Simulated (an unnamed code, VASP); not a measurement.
## One calculation of Si16O, two programs

```
CELL_PARAMETERS angstrom
0.00000 5.43000 5.43000
5.43000 0.00000 5.43000
5.43000 5.43000 0.00000
ATOMIC_POSITIONS crystal
Si 0.00238 0.00049 0.99984
Si 0.12391 0.12914 0.12449
Si 0.99624 0.00131 0.50001
Si 0.12450 0.12263 0.62529
Si 0.03903 0.50405 0.94760
Si 0.12776 0.62636 0.10979
Si 0.00219 0.49683 0.48526
Si 0.15228 0.62947 0.57625
Si 0.49575 0.97360 0.04786
Si 0.62821 0.12254 0.14029
Si 0.49861 0.99682 0.51574
Si 0.62122 0.08654 0.67664
Si 0.50130 0.49850 0.99845
Si 0.66848 0.61632 0.07854
Si 0.50933 0.45697 0.54698
Si 0.62624 0.62318 0.62924
O 0.68797 0.43985 0.31272
```

Alike in both runs: functional LDA; k mesh 2 × 2 × 2; occupations fermi-dirac, width 0.05 eV; collinear spin.

The unnamed code relaxed the structure, and its values are those at the end. VASP's run is a single point on that final structure, the one shown.

|  | VASP | unnamed code |
| --- | --- | --- |
| version | VASP 6.6.1 | unnamed code |
| potentials or method | VASP PAW LDA potentials, release 64 (Si, O) | scalar-relativistic, plane waves, PAW |
| plane-wave cutoff (eV) | 520 | 420 |
| valence electrons in the cell | 70 | 70 |

```csv
,VASP,unnamed code,unnamed code less VASP
rms of the force components (eV/Å),0.022,0.003,-0.0198
net moment per atom (μB),0.00,0.00,0.000
```

The unnamed code warns that its potentials were made for another functional, while VASP's fit it. LDA's correlation is that of Perdew and Zunger in VASP and of Perdew and Wang (1992) in the unnamed code. The unnamed code's warnings: seeded moment not kept.

The k mesh is coarse, so the values compare programs but aren't converged.

Cost of the runs:

- unnamed code: 55 s of wall time on 2 threads of an Arm Neoverse V2, started by `dft run input.yaml --threads 2 --pin off --max-ram 5120MiB --backend cpu --events-out ev --progress --plain --runs-dir out`.

Each time is that of a single run on a shared host, so it is rough. The unnamed code's time covers its whole relaxation, of 10 steps. The unnamed code was a development build. These times show the scale of the cost.
